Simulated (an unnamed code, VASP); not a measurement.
**Si in VASP and in the unnamed code**

Contents of INCAR:

```
SYSTEM = Si
  PREC = Accurate
  ENCUT = 520
  EDIFF = 1E-6
  ISMEAR = -1
  SIGMA = 0.1
  LREAL = .FALSE.
  LASPH = .TRUE.
  NELM = 60
  ALGO = Normal
  ISIF = 2
  LWAVE = .FALSE.
  LCHARG = .FALSE.
  GGA = CA
  NBANDS = 11
```

KPOINTS

```
Automatic mesh
0
G
  15 15 8
  0 0 0
```

The input POSCAR:

```
Si
1.0
    2.7349137380      0.0000000000      0.0000000000
   -1.3674568690      2.3685047743      0.0000000000
    0.0000000000      0.0000000000      4.6132754549
Si
2
Direct
    0.3333333333      0.6666666667      0.2500000000
    0.6666666667      0.3333333333      0.7500000000
```

Input for the unnamed code:

```yaml
crystal:
  lattice:
    - [2.734913738, 0.0, 0.0]
    - [-1.367456869, 2.3685047743, 0.0]
    - [0.0, 0.0, 4.6132754549]
  atoms:
    - { symbol: Si, position: [0.3333333333, 0.6666666667, 0.25] }
    - { symbol: Si, position: [0.6666666667, 0.3333333333, 0.75] }
hamiltonian:
  xc: lda
  pseudopotentials:
    kind: paw
    paw:
      Si: "pseudopotentials/Si.paw"
basis:
  ecutwfc: 420
  fft_grid_basis: typed
kpoints:
  mp_grid: { grid: [15, 15, 8], shift: [0, 0, 0] }
magnetization:
  spin_polarized: false
scf:
  occupations: { method: fermi_dirac, width: 0.1 }
  lower_state_search: "off"
output:
  stress: true
  write_density: true
  write_potential: true
  elf: true
  volumetric_format: npy
```

Alike in both runs: task single point; functional LDA; k mesh 15 × 15 × 8; occupations fermi-dirac, width 0.1 eV; no spin polarisation.

|  | VASP | unnamed code |
| --- | --- | --- |
| version | VASP 6.6.1 | unnamed code |
| potentials or method | VASP PAW LDA potentials, release 64 (Si), cutoff 520 eV | plane waves (420 eV) with PAW, scalar-relativistic |
| valence electrons in the cell | 8 | 8 |

```tsv
	VASP	unnamed code	unnamed code less VASP
pressure (GPa)	-6.3	-6.3	-0.03
traceless stress, the component that is largest in VASP (GPa)	0.97	0.97	-0.001
```

LDA's correlation is that of Perdew and Zunger in VASP and of Perdew and Wang (1992) in the unnamed code.
